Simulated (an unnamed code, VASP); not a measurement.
One calculation of ZrS2, two programs

File INCAR:

```
SYSTEM = ZrS2
PREC = Accurate
ENCUT = 400
EDIFF = 1E-6
ISMEAR = 0
SIGMA = 0.04
LREAL = .False.
LASPH = .True.
NELM = 120
ALGO = Normal
ISIF = 2
LWAVE = .False.
LCHARG = .False.
LDIPOL = .True.
IDIPOL = 3
DIPOL = 0.5 0.5 0.423
GGA = PE
IVDW = 12
NBANDS = 46
GGA_COMPAT = .False.
NELMDL = -8
```

KPOINTS

```
Automatic mesh
0
Gamma
  6 6 1
  0 0 0
```

POSCAR

```
ZrS2
1.0
    0.0000000281      6.1825490789      0.0000000000
   -5.3542445765     -3.0912745151      0.0000000000
    0.0000000000      0.0000000000     21.1000000000
S Zr
6 3
Direct
    0.6666670000      0.6666670000      0.3523960546
    0.3338007162      1.0011194966      0.3523944661
    0.9993862332      0.3338313826      0.3523987998
    0.3325751229      0.3340677626      0.4941776812
    1.0008701308      0.6679433268      0.4941831802
    0.6664222414      0.9996233052      0.4941788321
    0.3332948879      0.6672142624      0.4229094549
   -0.0000496416      0.0005316699      0.4231918703
    0.6666181957      0.3338651865      0.4233274219
```

Input for the unnamed code:

```yaml
crystal:
  lattice:
    - [2.81e-08, 6.1825490789, 0.0]
    - [-5.3542445765, -3.0912745151, 0.0]
    - [0.0, 0.0, 21.1]
  atoms:
    - { symbol: S, position: [0.666667, 0.666667, 0.3523960546] }
    - { symbol: S, position: [0.3338007162, 1.0011194966, 0.3523944661] }
    - { symbol: S, position: [0.9993862332, 0.3338313826, 0.3523987998] }
    - { symbol: Zr, position: [0.3332948879, 0.6672142624, 0.4229094549] }
    - { symbol: Zr, position: [-4.96416e-05, 0.0005316699, 0.4231918703] }
    - { symbol: Zr, position: [0.6666181957, 0.3338651865, 0.4233274219] }
    - { symbol: S, position: [0.3325751229, 0.3340677626, 0.4941776812] }
    - { symbol: S, position: [1.0008701308, 0.6679433268, 0.4941831802] }
    - { symbol: S, position: [0.6664222414, 0.9996233052, 0.4941788321] }
basis:
  ecutwfc: 420
kpoints:
  mp_grid: { grid: [6, 6, 1] }
hamiltonian:
  xc: pbe
  dispersion: d3bj
  pseudopotentials: { kind: paw, paw: { folder: soft_1 } }
scf:
  occupations: { method: gaussian, width: 0.04 }
  n_extra_bands: 9
  max_iter: 160
output:
  forces: true
  eigenvalues: true
  write_density: true
  write_potential: true
  elf: true
  volumetric_format: npy
efield:
  axis: 3
  dipole_correction: true
```

Alike in both runs: task single point; functional PBE; dispersion D3(BJ); k mesh 6 × 6 × 1; occupations gaussian, width 0.04 eV; no spin polarisation.

```csv
,VASP,unnamed code
version,VASP 6.6.1,unnamed code
potentials or method,"VASP PAW PBE potentials, release 64 (S, Zr_sv), cutoff 400 eV","scalar-relativistic, plane waves, PAW"
valence electrons in the cell,72,72
```

```tsv
	VASP	unnamed code	unnamed code less VASP
gap on the k mesh at the Fermi level (eV)	0.82	0.82	+0.003
least direct gap on the mesh (eV)	1.53	1.53	-0.003
rms of the force components (eV/Å)	0.025	0.025	+0.0002
```

The unnamed code's warnings: xc potential rough in thin density.

Run times:

- unnamed code: 13 s of wall time on 4 threads of an Intel Xeon 6975P-C (Granite Rapids), started by `dft run input.yaml --threads 4 --pin off --max-ram 10240MiB --backend cpu --events-out ev --progress --plain --runs-dir out`.

Each run was timed once on a shared host, so it is rough. A run may also have computed things that aren't shown. The unnamed code was a development build.
